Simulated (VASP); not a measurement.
# Tl (Fd-3m) in VASP: notebook

Runs on Tl. Level: PBE. Tasks: relaxation of cell and atoms, single point.

All numbers are computed with VASP 6.6.1; they aren't measurements. Logs are shortened: lines on timing, memory, paths and dates and some standing lists are left out, and cuts for length are marked.

### Step 1. The cell of the first run

Symmetry: Fd-3m, No. 227, cubic system. Conventional cell: a = 6.498 Å, b = 6.498 Å, c = 6.498 Å, α = 90.00°, β = 90.00°, γ = 90.00°. Tl (site symmetry -43m) has 4 Tl at 2.81 Å within 3.7 Å.

This isn't the form of Tl at room conditions, which is hcp.

### Step 2. Relaxation of cell and atoms, PBE

Input file INCAR:

```
SYSTEM = Tl
PREC = Accurate
ENCUT = 600
EDIFF = 1E-6
ISMEAR = 0
SIGMA = 0.1
LREAL = .FALSE.
LASPH = .TRUE.
NELM = 80
ALGO = Normal
ISIF = 3
LWAVE = .FALSE.
LCHARG = .FALSE.
GGA = PE
IBRION = 2
NSW = 90
EDIFFG = -0.04
```

Input file KPOINTS:

```
regular mesh
0
G
  4 4 4
  0 0 0
```

Input file POSCAR:

```
Tl
1.0
    0.0000000000      3.2492284846      3.2492284846
    3.2492284846      0.0000000000      3.2492284846
    3.2492284846      3.2492284846      0.0000000000
Tl
2
Direct
    0.5000000000      0.5000000000      0.5000000000
    0.7500000000      0.7500000000      0.7500000000
```

Potentials or basis: VASP PAW PBE potentials, release 64 (Tl_d).

On the command line:

```bash
cat potpaw_PBE.64/Tl_d/POTCAR > POTCAR
mpirun -np 1 vasp_std > vasp.out
```

OUTCAR:

```text
SYSTEM = Tl
   PREC = Accurate
   ENCUT = 600
   EDIFF = 1E-6
   ISMEAR = 0
   LREAL = .FALSE.
   LASPH = .TRUE.
   NELM = 80
   ISIF = 3
   GGA = PE
   IBRION = 2
   NSW = 90
   EDIFFG = -0.04

 ion  position               nearest neighbor table
   1  0.500  0.500  0.500-   2 2.81   2 2.81   2 2.81   2 2.81
   2  0.750  0.750  0.750-   1 2.81   1 2.81   1 2.81   1 2.81

  LATTYP: Found a face centered cubic cell.
 ALAT       =     6.4984569692

  Lattice vectors:

 A1 = (   0.0000000000,   3.2492284846,   3.2492284846)
 A2 = (   3.2492284846,   0.0000000000,   3.2492284846)
 A3 = (   3.2492284846,   3.2492284846,   0.0000000000)

Analysis of symmetry for initial positions (statically):
=====================================================================
 Subroutine PRICEL returns:
 Original cell was already a primitive cell.

 Routine SETGRP: Setting up the symmetry group for a
 face centered cubic supercell.

 Subroutine GETGRP returns: Found 48 space group operations
 (whereof 24 operations were pure point group operations)
 out of a pool of 48 trial point group operations.

The static configuration has the point symmetry T_d .
 The point group associated with its full space group is O_h .

Analysis of symmetry for dynamics (positions and initial velocities):
=====================================================================
 Subroutine PRICEL returns:
 Original cell was already a primitive cell.

 Routine SETGRP: Setting up the symmetry group for a
 face centered cubic supercell.

 Subroutine GETGRP returns: Found 48 space group operations
 (whereof 24 operations were pure point group operations)
 out of a pool of 48 trial point group operations.

The dynamic configuration has the point symmetry T_d .
 The point group associated with its full space group is O_h .

 Subroutine INISYM returns: Found 48 space group operations
 (whereof 24 operations are pure point group operations),
 and found     1 'primitive' translations

----------------------------------------------------------------------------------------

                                     Primitive cell

  volume of cell :      68.6074

  direct lattice vectors                    reciprocal lattice vectors
     0.000000000  3.249228485  3.249228485    -0.153882684  0.153882684  0.153882684
     3.249228485  0.000000000  3.249228485     0.153882684 -0.153882684  0.153882684
     3.249228485  3.249228485  0.000000000     0.153882684  0.153882684 -0.153882684

  length of vectors
     4.595102990  4.595102990  4.595102990     0.266532627  0.266532627  0.266532627

  position of ions in fractional coordinates (direct lattice)
     0.500000000  0.500000000  0.500000000
     0.750000000  0.750000000  0.750000000

  ion indices of the primitive-cell ions
   primitive index   ion index
                 1           1
                 2           2

----------------------------------------------------------------------------------------

 KPOINTS: regular mesh

Automatic generation of k-mesh.
 Grid dimensions read from file:
 generate k-points for:    4    4    4

 Generating k-lattice:

  Cartesian coordinates                     Fractional coordinates (reciprocal lattice)
    -0.038470671  0.038470671  0.038470671     0.250000000  0.000000000  0.000000000
     0.038470671 -0.038470671  0.038470671     0.000000000  0.250000000  0.000000000
     0.038470671  0.038470671 -0.038470671     0.000000000  0.000000000  0.250000000

  Length of vectors
     0.066633157  0.066633157  0.066633157

  Shift w.r.t. Gamma in fractional coordinates (k-lattice)
     0.000000000  0.000000000  0.000000000

 Subroutine IBZKPT returns following result:
 ===========================================

 Found      8 irreducible k-points:

 Following reciprocal coordinates:
            Coordinates               Weight
  0.000000  0.000000  0.000000      1.000000
  0.250000  0.000000  0.000000      8.000000
  0.500000  0.000000  0.000000      4.000000
  0.250000  0.250000  0.000000      6.000000
  0.500000  0.250000  0.000000     24.000000
 -0.250000  0.250000  0.000000     12.000000
  0.500000  0.500000  0.000000      3.000000
 -0.250000  0.500000  0.250000      6.000000
   k-points           NKPTS =      8   k-points in BZ     NKDIM =      8   number of bands    NBANDS=     17
   number of dos      NEDOS =    301   number of ions     NIONS =      2
   total plane-waves  NPLWV =  64000
   dimension x,y,z NGX =    40 NGY =   40 NGZ =   40
   dimension x,y,z NGXF=    80 NGYF=   80 NGZF=   80
   ions per type =               2
   NGX,Y,Z   is equivalent  to a cutoff of  14.47, 14.47, 14.47 a.u.
   NGXF,Y,Z  is equivalent  to a cutoff of  28.94, 28.94, 28.94 a.u.
 SYSTEM =  Tl
   PREC   = accura    normal or accurate (medium, high low for compatibility)
   ISTART =      0    job   : 0-new  1-cont  2-samecut
   ICHARG =      2    charge: 1-file 2-atom 10-const
   ISPIN  =      1    spin polarized calculation?
   LNONCOLLINEAR =      F non collinear calculations
   LSORBIT =      F    spin-orbit coupling
   LASPH  =      T    aspherical Exc in radial PAW
   ENCUT  =  600.0 eV  44.10 Ry    6.64 a.u.   9.18  9.18  9.18*2*pi/ulx,y,z
   NELM   =     80;   NELMIN=  2; NELMDL= -5     # of ELM steps
   EDIFF  = 0.1E-05   stopping-criterion for ELM
   LREAL  =      F    real-space projection
   EDIFFG = -.4E-01   stopping-criterion for IOM
   NSW    =     90    number of steps for IOM
   IBRION =      2    ionic relax: 0-MD 1-quasi-New 2-CG
   NFREE  =      1    steps in history (QN), initial steepest desc. (CG)
   ISIF   =      3    stress and relaxation
   ISYM   =      2    0-nonsym 1-usesym 2-fastsym
   POTIM  = 0.5000    time-step for ionic-motion
   TEBEG  =    0.0;   TEEND  =   0.0 temperature during run
   PSTRESS=    0.0 pullay stress
   NELECT =      26.0000    total number of electrons
   NUPDOWN=      -1.0000    fix difference up-down
   EMIN   =  10.00;   EMAX   =-10.00  energy-range for DOS
   EFERMI =   0.00;   METHOD = LEGACY
   ISMEAR =     0;   SIGMA  =   0.10  broadening in eV -4-tet -1-fermi 0-gaus
   EFERMI_NEDOS =   21; number of points for ismear=-14 and -15
   IALGO  =     38    algorithm
   IMIX   =      4    mixing-type and parameters
     AMIX     =   0.40;   BMIX     =  1.00
     AMIX_MAG =   1.60;   BMIX_MAG =  1.00
  volume/ion in A,a.u.               =      34.30       231.49
  Fermi-wavevector in a.u.,A,eV,Ry     =   1.184702  2.238762 19.096025  1.403518
  Thomas-Fermi vector in A             =   2.320911
   LORBIT       =      0    0 simple, 1 ext, 2 COOP (PROOUT), +10 PAW based schemes
   GGA     = PE    functional components
   LHFCALC =     F    Hartree Fock is set to
   AEXX    =    0.0000 exact exchange contribution
   IVDW    =     0    specifies the selected vdW correction
   LEPSILON=     F    determine dielectric tensor
   LRPA    =     F    only Hartree local field effects (RPA)
 conjugate gradient relaxation of ions
 non-spin polarized calculation
 Gauss-broadening in eV      SIGMA  =   0.10
  energy-cutoff  :      600.00
  volume of cell :       68.61
 maximum number of plane-waves:      2302
 NGX is ok and might be reduce to    40

--------------------------------------- Ionic step        1  -------------------------------------------

 number of electron      26.0000002 magnetization

 Free energy of the ion-electron system (eV)
  ---------------------------------------------------
  ext. energy  EPLUGINS =         0.00000000
  ---------------------------------------------------
  free energy    TOTEN  =        -3.44008683 eV

  energy without entropy =       -3.41904521  energy(sigma->0) =       -3.42956602

------------------------ aborting loop because EDIFF is reached ----------------------------------------

  FORCE on cell =-STRESS in cart. coord.  units (eV):
  Direction    XX          YY          ZZ          XY          YZ          ZX
  --------------------------------------------------------------------------------------
  -------------------------------------------------------------------------------------
  Total        2.9667702      2.9667702      2.9667702     -0.0000000      0.0000000     -0.0000000
  in kB       69.2825290     69.2825290     69.2825290     -0.0000000      0.0000000     -0.0000000
  external PRESSURE =      69.2825290 kB  Pullay stress =       0.0000000 kB

 VOLUME and BASIS-vectors are now :
 -----------------------------------------------------------------------------
  energy-cutoff  :      600.00
  volume of cell :       68.61
      direct lattice vectors                 reciprocal lattice vectors
     0.000000000  3.249228485  3.249228485    -0.153882684  0.153882684  0.153882684
     3.249228485  0.000000000  3.249228485     0.153882684 -0.153882684  0.153882684
     3.249228485  3.249228485  0.000000000     0.153882684  0.153882684 -0.153882684

 POSITION                                       TOTAL-FORCE (eV/Angst)
 -----------------------------------------------------------------------------------
      3.24923      3.24923      3.24923         0.000000      0.000000      0.000000
      4.87384      4.87384      4.87384        -0.000000     -0.000000     -0.000000
 -----------------------------------------------------------------------------------
    total drift:                               -0.000000     -0.000000      0.000000

  FREE ENERGIE OF THE ION-ELECTRON SYSTEM (eV)
  ---------------------------------------------------
  free  energy   TOTEN  =        -3.4400868299 eV
[... 17 lines left out ...]
 VOLUME and BASIS-vectors are now :
 -----------------------------------------------------------------------------
  energy-cutoff  :      600.00
  volume of cell :       84.42
      direct lattice vectors                 reciprocal lattice vectors
    -0.000000000  3.481751181  3.481751181    -0.143605897  0.143605897  0.143605897
     3.481751181  0.000000000  3.481751181     0.143605897 -0.143605897  0.143605897
     3.481751181  3.481751181 -0.000000000     0.143605897  0.143605897 -0.143605897

 POSITION                                       TOTAL-FORCE (eV/Angst)
 -----------------------------------------------------------------------------------
      3.48175      3.48175      3.48175        -0.000000     -0.000000     -0.000000
      5.22263      5.22263      5.22263         0.000000      0.000000      0.000000
 -----------------------------------------------------------------------------------
    total drift:                               -0.000000     -0.000000      0.000000

  FREE ENERGIE OF THE ION-ELECTRON SYSTEM (eV)
  ---------------------------------------------------
  free  energy   TOTEN  =        -3.7691737397 eV

  energy  without entropy=       -3.7484798319  energy(sigma->0) =       -3.75882679

--------------------------------------- Ionic step        3  -------------------------------------------

 number of electron      26.0000000 magnetization

 Free energy of the ion-electron system (eV)
  ---------------------------------------------------
  ext. energy  EPLUGINS =         0.00000000
  ---------------------------------------------------
  free energy    TOTEN  =        -3.77633456 eV

  energy without entropy =       -3.75564050  energy(sigma->0) =       -3.76598753

 E-fermi :   3.0465     XC(G=0):  -7.9079

 val. band max:        2.5250413873   @ k =   0.5000   0.5000   0.0000
 cond. band min:       3.0613988110   @ k =   0.5000   0.2500   0.0000
 fundamental gap:      0.5363574237
 Fermi energy:         3.0465191136

 k-point     1 :       0.0000    0.0000    0.0000
  band No.  band energies     occupation
      1      -9.0076      2.00000
      2      -9.0076      2.00000
      3      -9.0076      2.00000
      4      -8.9344      2.00000
      5      -8.9344      2.00000
      6      -8.4144      2.00000
[... 9 lines left out ...]
     16       6.7122      0.00000
     17       6.7122      0.00000

 k-point     2 :       0.2500    0.0000    0.0000
  band No.  band energies     occupation
      1      -9.0516      2.00000
      2      -9.0516      2.00000
      3      -9.0005      2.00000
      4      -8.8619      2.00000
      5      -8.8619      2.00000
      6      -8.4710      2.00000
[... 9 lines left out ...]
     16       7.5395      0.00000
     17       7.5395      0.00000
[... 131 lines left out ...]
 VOLUME and BASIS-vectors are now :
 -----------------------------------------------------------------------------
  energy-cutoff  :      600.00
  volume of cell :       88.35
      direct lattice vectors                 reciprocal lattice vectors
    -0.000000000  3.534977102  3.534977102    -0.141443632  0.141443632  0.141443632
     3.534977102  0.000000000  3.534977102     0.141443632 -0.141443632  0.141443632
     3.534977102  3.534977102 -0.000000000     0.141443632  0.141443632 -0.141443632

 POSITION                                       TOTAL-FORCE (eV/Angst)
 -----------------------------------------------------------------------------------
      3.53498      3.53498      3.53498        -0.000000     -0.000000     -0.000000
      5.30247      5.30247      5.30247         0.000000      0.000000      0.000000
 -----------------------------------------------------------------------------------
    total drift:                               -0.000000     -0.000000      0.000000

  FREE ENERGIE OF THE ION-ELECTRON SYSTEM (eV)
  ---------------------------------------------------
  free  energy   TOTEN  =        -3.7763345574 eV

  energy  without entropy=       -3.7556404998  energy(sigma->0) =       -3.76598753

 reached required accuracy - stopping structural energy minimisation
```

Wall time 19 s (1 thread of Intel Xeon 6975P-C (Granite Rapids), shared host); peak memory 0.23 GiB.

Results:

```yaml
Free_energy: -3.7763 eV
Relaxed_volume: 44.17 Å³/atom
Relaxed_cell: a = 4.999 Å, b = 4.999 Å, c = 4.999 Å, α = 60.00°, β = 60.00°, γ = 60.00°
Space_group_after_relaxing_to_0.1_Å: Fd-3m (No. 227)
Energy_gained_by_relaxing: 168.1 meV/atom
Ionic_steps: 3
Pressure_after_relaxing: -0.1 GPa
Band_gap_on_the_k_mesh: zero (bands 13 and 14 overlap by 3.05 eV)
```

Step by step:
```tsv
step	energy change (eV)	largest force (eV/Å)	pressure (GPa)	volume (Å³)
1	0.0000	0.0000	6.93	68.61
2	-0.3291	0.0000	0.70	84.42
3	-0.3362	0.0000	-0.07	88.35
```

Final structure:
```
Tl
1.0
     0.00000    3.53498    3.53498
     3.53498    0.00000    3.53498
     3.53498    3.53498    0.00000
Tl
2
Cartesian
  3.5350 3.5350 3.5350
  5.3025 5.3025 5.3025
```

Caveat: the k points lie up to 0.38 Å⁻¹ apart in the final cell, too coarse for converged energies and pressures of a metal; the volume moved by over 15 % at a fixed basis, so the end points are rough; spin-orbit coupling is left out, which moves the levels of the heavy elements.

(Continued in part 2 of 2.)

The gap in the log of VASP goes by the Fermi energy; the results here count the filled bands.